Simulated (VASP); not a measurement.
# Mn3Sn (Fm-3m) in VASP: single point with r2SCAN

Aim: the single point of Mn3Sn with r2SCAN.

Program: VASP 6.6.1. These are calculated values, not measurements. Logs are shortened: lines on timing, memory, paths and dates and some standing lists are left out, and cuts for length are marked.

### Step 1. The cell of the first run

Symmetry: Fm-3m, No. 225, cubic system. The conventional cell has a = 6.351 Å, b = 6.351 Å, c = 6.351 Å, α = 90.00°, β = 90.00°, γ = 90.00°. Mn (site symmetry -43m) has 10 Mn at 2.75 to 3.18 Å and 4 Sn at 2.75 Å within 3.6 Å. Within 3.6 Å of Mn (site symmetry m-3m) lie 8 Mn at 2.75 Å and 6 Sn at 3.18 Å. Sn (site symmetry m-3m) has 14 Mn at 2.75 to 3.18 Å within 3.6 Å.

### Step 2. Single point, r2SCAN, collinear spin

The input, POSCAR:

```
Mn3Sn
1.0
    0.0000000000      3.1756102561      3.1756102561
    3.1756102561      0.0000000000      3.1756102561
    3.1756102561      3.1756102561      0.0000000000
Mn Sn
3 1
Direct
    0.7500000000      0.7500000000      0.7500000000
    0.2500000000      0.2500000000      0.2500000000
    0.5000000000      0.5000000000      0.5000000000
    0.0000000000      0.0000000000      0.0000000000
```

The input, INCAR.step1:

```
SYSTEM = Mn3Sn
ALGO = Normal ; EDIFF = 1E-4
ENCUT = 520 ; GGA = PE
ISMEAR = 0 ; ISPIN = 2
LASPH = .True. ; LCHARG = .False.
LMAXMIX = 4 ; LREAL = .False.
LWAVE = .True. ; MAGMOM = 3.65 3.65 3.84 -0.11
NBANDS = 38 ; NELM = 150
PREC = Accurate ; SIGMA = 0.1
```

The input, INCAR.step2:

```
SYSTEM = Mn3Sn
ALGO = Normal ; EDIFF = 1E-7
ENCUT = 520 ; ISIF = 2
ISMEAR = 0 ; ISPIN = 2
ISTART = 1 ; LASPH = .True.
LCHARG = .False. ; LMAXMIX = 4
LMIXTAU = .True. ; LORBIT = 11
LREAL = .False. ; LWAVE = .False.
MAGMOM = 3.65 3.65 3.84 -0.11 ; METAGGA = R2SCAN
NBANDS = 38 ; NELM = 150
PREC = Accurate ; SIGMA = 0.1
```

The input, KPOINTS:

```
k-points
0
Gamma
  6 6 6
  0 0 0
```

Potentials or basis: VASP PAW PBE potentials, release 64 (Mn_pv, Sn_d).

Launch:

```
$ cat potpaw_PBE.64/Mn_pv/POTCAR potpaw_PBE.64/Sn_d/POTCAR > POTCAR
$ cp INCAR.step1 INCAR
$ mpirun -np 1 vasp_std > vasp.out
$ cp INCAR.step2 INCAR
$ mpirun -np 1 vasp_std > vasp.out
```

OUTCAR:

```text
SYSTEM = Mn3Sn
   EDIFF = 1E-7
   ENCUT = 520
   ISIF = 2
   ISMEAR = 0
   ISPIN = 2
   ISTART = 1
   LASPH = .True.
   LORBIT = 11
   LREAL = .False.
   METAGGA = R2SCAN
   NELM = 150
   PREC = Accurate

 ion  position               nearest neighbor table
   1  0.750  0.750  0.750-   3 2.75   3 2.75   3 2.75   4 2.75   4 2.75   4 2.75   4 2.75   3 2.75

   2  0.250  0.250  0.250-   4 2.75   4 2.75   4 2.75   3 2.75   3 2.75   3 2.75   4 2.75   3 2.75

   3  0.500  0.500  0.500-   2 2.75   2 2.75   2 2.75   1 2.75   1 2.75   1 2.75   2 2.75   1 2.75
                             4 3.18   4 3.18   4 3.18   4 3.18   4 3.18   4 3.18
   4  0.000  0.000  0.000-   1 2.75   1 2.75   1 2.75   2 2.75   2 2.75   2 2.75   2 2.75   1 2.75
                             3 3.18   3 3.18   3 3.18   3 3.18   3 3.18   3 3.18

  LATTYP: Found a face centered cubic cell.
 ALAT       =     6.3512205122

  Lattice vectors:

 A1 = (   0.0000000000,   3.1756102561,   3.1756102561)
 A2 = (   3.1756102561,   0.0000000000,   3.1756102561)
 A3 = (   3.1756102561,   3.1756102561,   0.0000000000)

Analysis of symmetry for initial positions (statically):
=====================================================================
 Subroutine PRICEL returns:
 Original cell was already a primitive cell.

 Routine SETGRP: Setting up the symmetry group for a
 face centered cubic supercell.

 Subroutine GETGRP returns: Found 48 space group operations
 (whereof 48 operations were pure point group operations)
 out of a pool of 48 trial point group operations.

The static configuration has the point symmetry O_h .

Analysis of symmetry for dynamics (positions and initial velocities):
=====================================================================
 Subroutine PRICEL returns:
 Original cell was already a primitive cell.

 Routine SETGRP: Setting up the symmetry group for a
 face centered cubic supercell.

 Subroutine GETGRP returns: Found 48 space group operations
 (whereof 48 operations were pure point group operations)
 out of a pool of 48 trial point group operations.

The dynamic configuration has the point symmetry O_h .

Analysis of structural, dynamic, and magnetic symmetry:
=====================================================================
 Subroutine PRICEL returns:
 Original cell was already a primitive cell.

 Routine SETGRP: Setting up the symmetry group for a
 face centered cubic supercell.

 Subroutine GETGRP returns: Found 48 space group operations
 (whereof 48 operations were pure point group operations)
 out of a pool of 48 trial point group operations.

The overall configuration has the point symmetry O_h .

 Subroutine INISYM returns: Found 48 space group operations
 (whereof 48 operations are pure point group operations),
 and found     1 'primitive' translations

----------------------------------------------------------------------------------------

                                     Primitive cell

  volume of cell :      64.0489

  direct lattice vectors                    reciprocal lattice vectors
     0.000000000  3.175610256  3.175610256    -0.157450052  0.157450052  0.157450052
     3.175610256  0.000000000  3.175610256     0.157450052 -0.157450052  0.157450052
     3.175610256  3.175610256  0.000000000     0.157450052  0.157450052 -0.157450052

  length of vectors
     4.490991093  4.490991093  4.490991093     0.272711490  0.272711490  0.272711490

  position of ions in fractional coordinates (direct lattice)
     0.750000000  0.750000000  0.750000000
     0.250000000  0.250000000  0.250000000
     0.500000000  0.500000000  0.500000000
     0.000000000  0.000000000  0.000000000

  ion indices of the primitive-cell ions
   primitive index   ion index
                 1           1
                 2           2
                 3           3
                 4           4

----------------------------------------------------------------------------------------

 KPOINTS: k-points

Automatic generation of k-mesh.
 Grid dimensions read from file:
 generate k-points for:    6    6    6

 Generating k-lattice:

  Cartesian coordinates                     Fractional coordinates (reciprocal lattice)
    -0.026241675  0.026241675  0.026241675     0.166666667  0.000000000  0.000000000
     0.026241675 -0.026241675  0.026241675     0.000000000  0.166666667  0.000000000
     0.026241675  0.026241675 -0.026241675     0.000000000  0.000000000  0.166666667

  Length of vectors
     0.045451915  0.045451915  0.045451915

  Shift w.r.t. Gamma in fractional coordinates (k-lattice)
     0.000000000  0.000000000  0.000000000

 Subroutine IBZKPT returns following result:
 ===========================================

 Found     16 irreducible k-points:

 Following reciprocal coordinates:
            Coordinates               Weight
  0.000000  0.000000  0.000000      1.000000
  0.166667  0.000000  0.000000      8.000000
  0.333333  0.000000  0.000000      8.000000
  0.500000  0.000000  0.000000      4.000000
  0.166667  0.166667  0.000000      6.000000
  0.333333  0.166667  0.000000     24.000000
[... 8 lines left out ...]
 -0.333333  0.333333  0.166667     24.000000
 -0.333333  0.500000  0.166667     12.000000
   k-points           NKPTS =     16   k-points in BZ     NKDIM =     16   number of bands    NBANDS=     38
   number of dos      NEDOS =    301   number of ions     NIONS =      4
   total plane-waves  NPLWV =  46656
   dimension x,y,z NGX =    36 NGY =   36 NGZ =   36
   dimension x,y,z NGXF=    72 NGYF=   72 NGZF=   72
   ions per type =               3   1
   NGX,Y,Z   is equivalent  to a cutoff of  13.33, 13.33, 13.33 a.u.
   NGXF,Y,Z  is equivalent  to a cutoff of  26.65, 26.65, 26.65 a.u.
 SYSTEM =  Mn3Sn
   PREC   = accura    normal or accurate (medium, high low for compatibility)
   ISTART =      1    job   : 0-new  1-cont  2-samecut
   ICHARG =      0    charge: 1-file 2-atom 10-const
   ISPIN  =      2    spin polarized calculation?
   LNONCOLLINEAR =      F non collinear calculations
   LSORBIT =      F    spin-orbit coupling
   LASPH  =      T    aspherical Exc in radial PAW
   ENCUT  =  520.0 eV  38.22 Ry    6.18 a.u.   8.35  8.35  8.35*2*pi/ulx,y,z
   NELM   =    150;   NELMIN=  2; NELMDL=  0     # of ELM steps
   EDIFF  = 0.1E-06   stopping-criterion for ELM
   LREAL  =      F    real-space projection
   EDIFFG = 0.1E-05   stopping-criterion for IOM
   NSW    =      0    number of steps for IOM
   IBRION =     -1    ionic relax: 0-MD 1-quasi-New 2-CG
   NFREE  =      0    steps in history (QN), initial steepest desc. (CG)
   ISIF   =      2    stress and relaxation
   ISYM   =      2    0-nonsym 1-usesym 2-fastsym
   POTIM  = 0.5000    time-step for ionic-motion
   TEBEG  =    0.0;   TEEND  =   0.0 temperature during run
   PSTRESS=    0.0 pullay stress
   NELECT =      53.0000    total number of electrons
   NUPDOWN=      -1.0000    fix difference up-down
   EMIN   =  10.00;   EMAX   =-10.00  energy-range for DOS
   EFERMI =   0.00;   METHOD = LEGACY
   ISMEAR =     0;   SIGMA  =   0.10  broadening in eV -4-tet -1-fermi 0-gaus
   EFERMI_NEDOS =   21; number of points for ismear=-14 and -15
   IALGO  =     38    algorithm
   IMIX   =      4    mixing-type and parameters
     AMIX     =   0.40;   BMIX     =  1.00
     AMIX_MAG =   1.60;   BMIX_MAG =  1.00
  volume/ion in A,a.u.               =      16.01       108.06
  Fermi-wavevector in a.u.,A,eV,Ry     =   1.536961  2.904436 32.140362  2.362250
  Thomas-Fermi vector in A             =   2.643537
   LORBIT       =     11    0 simple, 1 ext, 2 COOP (PROOUT), +10 PAW based schemes
   METAGGA = R2SCAN    functional components
   LHFCALC =     F    Hartree Fock is set to
   AEXX    =    0.0000 exact exchange contribution
   IVDW    =     0    specifies the selected vdW correction
   LEPSILON=     F    determine dielectric tensor
   LRPA    =     F    only Hartree local field effects (RPA)
 spin polarized calculation
 Gauss-broadening in eV      SIGMA  =   0.10
  energy-cutoff  :      520.00
  volume of cell :       64.05
 maximum number of plane-waves:      1759
 NGX is ok and might be reduce to    36

 number of electron      52.9999962 magnetization      10.7858184

 Free energy of the ion-electron system (eV)
  ---------------------------------------------------
  ext. energy  EPLUGINS =         0.00000000
  ---------------------------------------------------
  free energy    TOTEN  =       -68.85764262 eV

  energy without entropy =      -68.84244436  energy(sigma->0) =      -68.85004349

 E-fermi :   9.0881     XC(G=0): -13.1325

 val. band max:        9.0857197027   @ k =   0.3333   0.0000   0.0000
 cond. band min:       9.0933391780   @ k =  -0.3333   0.3333   0.0000
 fundamental gap:      0.0076194753
 Fermi energy:         9.0881034456

 spin component 1

 k-point     1 :       0.0000    0.0000    0.0000
  band No.  band energies     occupation
      1     -43.0248      1.00000
      2     -43.0248      1.00000
      3     -43.0246      1.00000
      4     -42.8331      1.00000
      5     -42.8331      1.00000
      6     -42.8330      1.00000
[... 30 lines left out ...]
     37      13.3104      0.00000
     38      14.8784      0.00000
[... 613 lines left out ...]
     37      16.4907      0.00000
     38      19.1846      0.00000
 Fermi energy:         9.0881034456

 spin component 2

 k-point     1 :       0.0000    0.0000    0.0000
  band No.  band energies     occupation
      1     -37.9306      1.00000
      2     -37.9306      1.00000
      3     -37.9304      1.00000
      4     -37.9193      1.00000
      5     -37.9193      1.00000
      6     -37.9190      1.00000
[... 30 lines left out ...]
     37      15.1978      0.00000
     38      16.6776      0.00000
[... 613 lines left out ...]
     37      18.1119      0.00000
     38      20.3646      0.00000

------------------------ aborting loop because EDIFF is reached ----------------------------------------

  FORCE on cell =-STRESS in cart. coord.  units (eV):
  Direction    XX          YY          ZZ          XY          YZ          ZX
  --------------------------------------------------------------------------------------
  -------------------------------------------------------------------------------------
  Total        0.2179566      0.2179566      0.2179566      0.0000000     -0.0000000     -0.0000000
  in kB        5.4521659      5.4521659      5.4521659      0.0000000     -0.0000000     -0.0000000
  external PRESSURE =       5.4521659 kB  Pullay stress =       0.0000000 kB

 VOLUME and BASIS-vectors are now :
 -----------------------------------------------------------------------------
  energy-cutoff  :      520.00
  volume of cell :       64.05
      direct lattice vectors                 reciprocal lattice vectors
     0.000000000  3.175610256  3.175610256    -0.157450052  0.157450052  0.157450052
     3.175610256  0.000000000  3.175610256     0.157450052 -0.157450052  0.157450052
     3.175610256  3.175610256  0.000000000     0.157450052  0.157450052 -0.157450052

 POSITION                                       TOTAL-FORCE (eV/Angst)
 -----------------------------------------------------------------------------------
      4.76342      4.76342      4.76342        -0.000000     -0.000000     -0.000000
      1.58781      1.58781      1.58781         0.000000      0.000000      0.000000
      3.17561      3.17561      3.17561        -0.000000      0.000000     -0.000000
      0.00000      0.00000      0.00000        -0.000000      0.000000     -0.000000
 -----------------------------------------------------------------------------------
    total drift:                                0.000000      0.000000      0.000000

  FREE ENERGIE OF THE ION-ELECTRON SYSTEM (eV)
  ---------------------------------------------------
  free  energy   TOTEN  =       -68.8576426215 eV

  energy  without entropy=      -68.8424443617  energy(sigma->0) =      -68.85004349

 total charge

# of ion       s       p       d       tot
------------------------------------------
    1        0.300   6.237   5.055  11.591
    2        0.300   6.237   5.055  11.591
    3        0.329   6.212   4.993  11.533
    4        1.049   1.388  10.056  12.493
--------------------------------------------------
tot          1.977  20.073  25.159  47.208

 magnetization (x)

# of ion       s       p       d       tot
------------------------------------------
    1        0.014   0.006   3.502   3.522
    2        0.014   0.006   3.502   3.522
    3       -0.012   0.022   3.759   3.769
    4       -0.008  -0.163  -0.010  -0.181
--------------------------------------------------
tot          0.007  -0.128  10.753  10.632
```

It took 5.9 min on 1 thread of Intel Xeon Platinum 8375C at 2.90GHz (Ice Lake), shared host; peak memory 0.29 GiB.

What came out:

```yaml
Free_energy: -68.8576 eV
Pressure: 0.5 GPa
Net_moment: 10.79 μB per cell
Site_moments: Mn +3.52, +3.77 (each value once); Sn -0.18 μB
Valence_electrons_inside_the_program's_atomic_spheres: Mn 11.59, 11.53 (each value once); Sn 12.49
```

Levels at points of the mesh, in eV from the Fermi level:
Spin up:
| k point | band 29 | band 30 | band 31 | band 32 | band 33 | band 34 |
| --- | --- | --- | --- | --- | --- | --- |
| (0.00, 0.00, 0.00) | -1.73 | -1.73 | 1.60 | 2.93 | 2.93 | 2.93 |
| (0.50, 0.00, 0.00) | -1.90 | -1.90 | -1.66 | 2.09 | 2.18 | 2.18 |
| (0.50, 0.50, 0.00) | -2.05 | -1.76 | -1.69 | -1.69 | -1.35 | 1.71 |
Spin down:
| k point | band 17 | band 18 | band 19 | band 20 | band 21 | band 22 | band 23 | band 24 | band 25 | band 26 |
| --- | --- | --- | --- | --- | --- | --- | --- | --- | --- | --- |
| (0.00, 0.00, 0.00) | -2.42 | -2.42 | -1.24 | -1.24 | -0.04 | -0.04 | -0.04 | 2.48 | 2.48 | 2.48 |
| (0.50, 0.00, 0.00) | -2.84 | -2.84 | -0.35 | -0.35 | -0.11 | 0.06 | 0.06 | 0.58 | 1.39 | 1.39 |
| (0.50, 0.50, 0.00) | -2.94 | -2.94 | -2.61 | -2.04 | -0.04 | 0.53 | 0.53 | 1.29 | 1.29 | 1.62 |

Caveat: the PAW data sets were made with another functional, which shifts forces and pressure a little; spin-orbit coupling is left out, which moves the levels of the heavy elements.
